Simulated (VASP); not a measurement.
# GaSb (F-43m) in VASP: single point with r2SCAN

Aim: the single point of GaSb with r2SCAN.

All numbers are computed with VASP 6.6.1; they aren't measurements. Logs are shortened: lines on timing, memory, paths and dates and some standing lists are left out, and cuts for length are marked.

### 1 The cell of the first run

Symmetry: F-43m, No. 216, cubic system. The conventional cell has a = 6.113 Å, b = 6.113 Å, c = 6.113 Å, α = 90.00°, β = 90.00°, γ = 90.00°. Ga (site symmetry -43m) has 4 Sb at 2.65 Å within 3.5 Å. Within 3.5 Å of Sb (site symmetry -43m) lie 4 Ga at 2.65 Å.

### 2 Single point, r2SCAN

POSCAR

```
GaSb
1.0
   12.2267870000      0.0000000000      0.0000000000
    0.0000000000     12.2267870000      0.0000000000
    0.0000000000      0.0000000000     12.2267870000
Ga Sb
32 32
Direct
    0.0000000000      0.0000000000      0.0000000000
    0.0000000000      0.0000000000      0.5000000000
    0.0000000000      0.5000000000      0.0000000000
    0.0000000000      0.5000000000      0.5000000000
    0.5000000000      0.0000000000      0.0000000000
    0.5000000000      0.0000000000      0.5000000000
    0.5000000000      0.5000000000      0.0000000000
    0.5000000000      0.5000000000      0.5000000000
    0.2500000000      0.2500000000      0.0000000000
    0.2500000000      0.2500000000      0.5000000000
    0.2500000000      0.7500000000      0.0000000000
    0.2500000000      0.7500000000      0.5000000000
    0.7500000000      0.2500000000      0.0000000000
    0.7500000000      0.2500000000      0.5000000000
    0.7500000000      0.7500000000      0.0000000000
    0.7500000000      0.7500000000      0.5000000000
    0.2500000000      0.0000000000      0.2500000000
    0.2500000000      0.0000000000      0.7500000000
    0.2500000000      0.5000000000      0.2500000000
    0.2500000000      0.5000000000      0.7500000000
    0.7500000000      0.0000000000      0.2500000000
    0.7500000000      0.0000000000      0.7500000000
    0.7500000000      0.5000000000      0.2500000000
    0.7500000000      0.5000000000      0.7500000000
    0.0000000000      0.2500000000      0.2500000000
    0.0000000000      0.2500000000      0.7500000000
    0.0000000000      0.7500000000      0.2500000000
    0.0000000000      0.7500000000      0.7500000000
    0.5000000000      0.2500000000      0.2500000000
    0.5000000000      0.2500000000      0.7500000000
    0.5000000000      0.7500000000      0.2500000000
    0.5000000000      0.7500000000      0.7500000000
    0.1250000000      0.1250000000      0.1250000000
    0.1250000000      0.1250000000      0.6250000000
    0.1250000000      0.6250000000      0.1250000000
    0.1250000000      0.6250000000      0.6250000000
    0.6250000000      0.1250000000      0.1250000000
    0.6250000000      0.1250000000      0.6250000000
    0.6250000000      0.6250000000      0.1250000000
    0.6250000000      0.6250000000      0.6250000000
    0.3750000000      0.3750000000      0.1250000000
    0.3750000000      0.3750000000      0.6250000000
    0.3750000000      0.8750000000      0.1250000000
    0.3750000000      0.8750000000      0.6250000000
    0.8750000000      0.3750000000      0.1250000000
    0.8750000000      0.3750000000      0.6250000000
    0.8750000000      0.8750000000      0.1250000000
    0.8750000000      0.8750000000      0.6250000000
    0.3750000000      0.1250000000      0.3750000000
    0.3750000000      0.1250000000      0.8750000000
    0.3750000000      0.6250000000      0.3750000000
    0.3750000000      0.6250000000      0.8750000000
    0.8750000000      0.1250000000      0.3750000000
    0.8750000000      0.1250000000      0.8750000000
    0.8750000000      0.6250000000      0.3750000000
    0.8750000000      0.6250000000      0.8750000000
    0.1250000000      0.3750000000      0.3750000000
    0.1250000000      0.3750000000      0.8750000000
    0.1250000000      0.8750000000      0.3750000000
    0.1250000000      0.8750000000      0.8750000000
    0.6250000000      0.3750000000      0.3750000000
    0.6250000000      0.3750000000      0.8750000000
    0.6250000000      0.8750000000      0.3750000000
    0.6250000000      0.8750000000      0.8750000000
```

INCAR.step1

```
SYSTEM = GaSb
ALGO = Normal
EDIFF = 1E-4
ENCUT = 520
GGA = PE
ISMEAR = -1
LASPH = .True.
LCHARG = .False.
LREAL = Auto
LWAVE = .True.
NBANDS = 326
NELM = 100
PREC = Accurate
SIGMA = 0.05
```

INCAR.step2

```
SYSTEM = GaSb
ALGO = Normal
EDIFF = 1E-6
ENCUT = 520
ISIF = 2
ISMEAR = -1
ISTART = 1
LASPH = .True.
LCHARG = .True.
LELF = .True.
LMIXTAU = .True.
LREAL = Auto
LVHAR = .True.
LWAVE = .False.
METAGGA = R2SCAN
NBANDS = 326
NELM = 100
PREC = Accurate
SIGMA = 0.05
```

KPOINTS

```
k-points
0
Gamma
  1 1 1
  0 0 0
```

Potentials or basis: VASP PAW PBE potentials, release 64 (Ga_d, Sb).

Run with:

```sh
$ cat potpaw_PBE.64/Ga_d/POTCAR potpaw_PBE.64/Sb/POTCAR > POTCAR
$ cp INCAR.step1 INCAR
$ mpirun -np 1 vasp_gam > vasp.out
$ cp INCAR.step2 INCAR
$ mpirun -np 1 vasp_gam > vasp.out
```

OUTCAR:

```text
SYSTEM = GaSb
   EDIFF = 1E-6
   ENCUT = 520
   ISIF = 2
   ISMEAR = -1
   ISTART = 1
   LASPH = .True.
   LREAL = Auto
   METAGGA = R2SCAN
   NELM = 100
   PREC = Accurate

 ion  position               nearest neighbor table
   1  0.000  0.000  0.000-  33 2.65  47 2.65  54 2.65  60 2.65
   2  0.000  0.000  0.500-  34 2.65  48 2.65  53 2.65  59 2.65
   3  0.000  0.500  0.000-  35 2.65  45 2.65  56 2.65  58 2.65
   4  0.000  0.500  0.500-  36 2.65  46 2.65  55 2.65  57 2.65
   5  0.500  0.000  0.000-  37 2.65  43 2.65  50 2.65  64 2.65
   6  0.500  0.000  0.500-  38 2.65  44 2.65  49 2.65  63 2.65
[... 56 lines left out ...]
  63  0.625  0.875  0.375-   6 2.65  16 2.65  21 2.65  31 2.65
  64  0.625  0.875  0.875-   5 2.65  15 2.65  22 2.65  32 2.65

  LATTYP: Found a simple cubic cell.
 ALAT       =    12.2267870000

  Lattice vectors:

 A1 = (  12.2267870000,   0.0000000000,   0.0000000000)
 A2 = (   0.0000000000,  12.2267870000,   0.0000000000)
 A3 = (   0.0000000000,   0.0000000000,  12.2267870000)

Analysis of symmetry for initial positions (statically):
=====================================================================
 Subroutine PRICEL returns following result:

  LATTYP: Found a face centered cubic cell.
 ALAT       =     6.1133935000

  Lattice vectors:

 A1 = (   3.0566967500,  -3.0566967500,   0.0000000000)
 A2 = (   3.0566967500,   0.0000000000,   3.0566967500)
 A3 = (   0.0000000000,  -3.0566967500,   3.0566967500)

  32 primitive cells build up your supercell.

 Routine SETGRP: Setting up the symmetry group for a
 simple cubic supercell.

 Subroutine GETGRP returns: Found 24 space group operations
 (whereof 24 operations were pure point group operations)
 out of a pool of 48 trial point group operations.

The static configuration has the point symmetry T_d .

Analysis of symmetry for dynamics (positions and initial velocities):
=====================================================================
 Subroutine PRICEL returns following result:

  LATTYP: Found a face centered cubic cell.
 ALAT       =     6.1133935000

  Lattice vectors:

 A1 = (   3.0566967500,  -3.0566967500,   0.0000000000)
 A2 = (   3.0566967500,   0.0000000000,   3.0566967500)
 A3 = (   0.0000000000,  -3.0566967500,   3.0566967500)

  32 primitive cells build up your supercell.

 Routine SETGRP: Setting up the symmetry group for a
 simple cubic supercell.

 Subroutine GETGRP returns: Found 24 space group operations
 (whereof 24 operations were pure point group operations)
 out of a pool of 48 trial point group operations.

The dynamic configuration has the point symmetry T_d .

 Subroutine INISYM returns: Found 24 space group operations
 (whereof 24 operations are pure point group operations),
 and found    32 'primitive' translations

----------------------------------------------------------------------------------------

                                     Primitive cell

  volume of cell :      57.1199

  direct lattice vectors                    reciprocal lattice vectors
     3.056696750 -3.056696750  0.000000000     0.163575271 -0.163575271 -0.163575271
     3.056696750  0.000000000  3.056696750     0.163575271  0.163575271  0.163575271
     0.000000000 -3.056696750  3.056696750    -0.163575271 -0.163575271  0.163575271

  length of vectors
     4.322822000  4.322822000  4.322822000     0.283320681  0.283320681  0.283320681

  position of ions in fractional coordinates (direct lattice)
     0.000000000  0.000000000  0.000000000
     0.750000000  0.750000000  0.750000000

  ion indices of the primitive-cell ions
   primitive index   ion index
                 1           1
                 2          33

----------------------------------------------------------------------------------------

 KPOINTS: k-points

Automatic generation of k-mesh.
 Grid dimensions read from file:
 generate k-points for:    1    1    1

 Generating k-lattice:

  Cartesian coordinates                     Fractional coordinates (reciprocal lattice)
     0.081787636  0.000000000  0.000000000     1.000000000  0.000000000  0.000000000
     0.000000000  0.081787636  0.000000000     0.000000000  1.000000000  0.000000000
     0.000000000  0.000000000  0.081787636     0.000000000  0.000000000  1.000000000

  Length of vectors
     0.081787636  0.081787636  0.081787636

  Shift w.r.t. Gamma in fractional coordinates (k-lattice)
     0.000000000  0.000000000  0.000000000

 Subroutine IBZKPT returns following result:
 ===========================================

 Found      1 irreducible k-points:

 Following reciprocal coordinates:
            Coordinates               Weight
  0.000000  0.000000  0.000000      1.000000
   k-points           NKPTS =      1   k-points in BZ     NKDIM =      1   number of bands    NBANDS=    326
   number of dos      NEDOS =    301   number of ions     NIONS =     64
   total plane-waves  NPLWV = 884736
   dimension x,y,z NGX =    96 NGY =   96 NGZ =   96
   dimension x,y,z NGXF=   192 NGYF=  192 NGZF=  192
   ions per type =              32  32
   NGX,Y,Z   is equivalent  to a cutoff of  13.05, 13.05, 13.05 a.u.
   NGXF,Y,Z  is equivalent  to a cutoff of  26.11, 26.11, 26.11 a.u.
 SYSTEM =  GaSb
   PREC   = accura    normal or accurate (medium, high low for compatibility)
   ISTART =      1    job   : 0-new  1-cont  2-samecut
   ICHARG =      0    charge: 1-file 2-atom 10-const
   ISPIN  =      1    spin polarized calculation?
   LNONCOLLINEAR =      F non collinear calculations
   LSORBIT =      F    spin-orbit coupling
   LASPH  =      T    aspherical Exc in radial PAW
   ENCUT  =  520.0 eV  38.22 Ry    6.18 a.u.  22.73 22.73 22.73*2*pi/ulx,y,z
   NELM   =    100;   NELMIN=  2; NELMDL=  0     # of ELM steps
   EDIFF  = 0.1E-05   stopping-criterion for ELM
   LREAL  =      T    real-space projection
   EDIFFG = 0.1E-04   stopping-criterion for IOM
   NSW    =      0    number of steps for IOM
   IBRION =     -1    ionic relax: 0-MD 1-quasi-New 2-CG
   NFREE  =      0    steps in history (QN), initial steepest desc. (CG)
   ISIF   =      2    stress and relaxation
   ISYM   =      2    0-nonsym 1-usesym 2-fastsym
   POTIM  = 0.5000    time-step for ionic-motion
   TEBEG  =    0.0;   TEEND  =   0.0 temperature during run
   PSTRESS=    0.0 pullay stress
   NELECT =     576.0000    total number of electrons
   NUPDOWN=      -1.0000    fix difference up-down
   EMIN   =  10.00;   EMAX   =-10.00  energy-range for DOS
   EFERMI =   0.00;   METHOD = LEGACY
   ISMEAR =    -1;   SIGMA  =   0.05  broadening in eV -4-tet -1-fermi 0-gaus
   EFERMI_NEDOS =   21; number of points for ismear=-14 and -15
   IALGO  =     38    algorithm
   IMIX   =      4    mixing-type and parameters
     AMIX     =   0.40;   BMIX     =  1.00
     AMIX_MAG =   1.60;   BMIX_MAG =  1.00
  volume/ion in A,a.u.               =      28.56       192.73
  Fermi-wavevector in a.u.,A,eV,Ry     =   1.114046  2.105243 16.886185  1.241100
  Thomas-Fermi vector in A             =   2.250638
   LORBIT       =      0    0 simple, 1 ext, 2 COOP (PROOUT), +10 PAW based schemes
   METAGGA = R2SCAN    functional components
   LHFCALC =     F    Hartree Fock is set to
   AEXX    =    0.0000 exact exchange contribution
   IVDW    =     0    specifies the selected vdW correction
   LEPSILON=     F    determine dielectric tensor
   LRPA    =     F    only Hartree local field effects (RPA)
 non-spin polarized calculation
  energy-cutoff  :      520.00
  volume of cell :     1827.84
 maximum number of plane-waves:     24587
 NGX is ok and might be reduce to    90

 number of electron     576.0000459 magnetization

 Free energy of the ion-electron system (eV)
  ---------------------------------------------------
  ext. energy  EPLUGINS =         0.00000000
  ---------------------------------------------------
  free energy    TOTEN  =     -1196.86322762 eV

  energy without entropy =    -1196.84372360  energy(sigma->0) =    -1196.85347561

 E-fermi :   5.0035     XC(G=0):  -9.7105

 val. band max:        4.7448734974   @ k =   0.0000   0.0000   0.0000
 cond. band min:       5.2093974392   @ k =   0.0000   0.0000   0.0000
 fundamental gap:      0.4645239418
 Fermi energy:         5.0034930045

 k-point     1 :       0.0000    0.0000    0.0000
  band No.  band energies     occupation
      1     -10.8522      2.00000
      2     -10.8522      2.00000
      3     -10.8522      2.00000
      4     -10.8453      2.00000
      5     -10.8453      2.00000
      6     -10.8453      2.00000
[... 292 lines left out ...]
    299       6.1881      0.00000
    300       6.1881      0.00000
 [bands above 300 left out]

------------------------ aborting loop because EDIFF is reached ----------------------------------------

  FORCE on cell =-STRESS in cart. coord.  units (eV):
  Direction    XX          YY          ZZ          XY          YZ          ZX
  --------------------------------------------------------------------------------------
  -------------------------------------------------------------------------------------
  Total        9.5828496      9.5828496      9.5828496      0.0000000     -0.0000000      0.0000000
  in kB        8.3997859      8.3997859      8.3997859      0.0000000     -0.0000000      0.0000000
  external PRESSURE =       8.3997859 kB  Pullay stress =       0.0000000 kB

 VOLUME and BASIS-vectors are now :
 -----------------------------------------------------------------------------
  energy-cutoff  :      520.00
  volume of cell :     1827.84
      direct lattice vectors                 reciprocal lattice vectors
    12.226787000  0.000000000  0.000000000     0.081787636  0.000000000  0.000000000
     0.000000000 12.226787000  0.000000000     0.000000000  0.081787636  0.000000000
     0.000000000  0.000000000 12.226787000     0.000000000  0.000000000  0.081787636

 POSITION                                       TOTAL-FORCE (eV/Angst)
 -----------------------------------------------------------------------------------
      0.00000      0.00000      0.00000         0.000000     -0.000000     -0.000000
      0.00000      0.00000      6.11339        -0.000000      0.000000      0.000000
      0.00000      6.11339      0.00000        -0.000000     -0.000000     -0.000000
      0.00000      6.11339      6.11339        -0.000000     -0.000000      0.000000
      6.11339      0.00000      0.00000        -0.000000      0.000000      0.000000
      6.11339      0.00000      6.11339         0.000000     -0.000000     -0.000000
[... 56 lines left out ...]
      7.64174     10.69844      4.58505        -0.000000      0.000000     -0.000000
      7.64174     10.69844     10.69844        -0.000000      0.000000     -0.000000
 -----------------------------------------------------------------------------------
    total drift:                                0.000000      0.000000      0.000000

  FREE ENERGIE OF THE ION-ELECTRON SYSTEM (eV)
  ---------------------------------------------------
  free  energy   TOTEN  =     -1196.8632276243 eV

  energy  without entropy=    -1196.8437236007  energy(sigma->0) =    -1196.85347561
```

Run time: 50 min. Hardware: 1 thread of Oxide Virtual Turin-like, shared host; peak memory 1.9 GiB.

What came out:

- Free energy: -1196.8632 eV
- Pressure: 0.8 GPa

Caveat: the k points lie up to 0.51 Å⁻¹ apart; the PAW data sets were made with another functional, which shifts forces and pressure a little; spin-orbit coupling is left out, which moves the levels of the heavy elements.
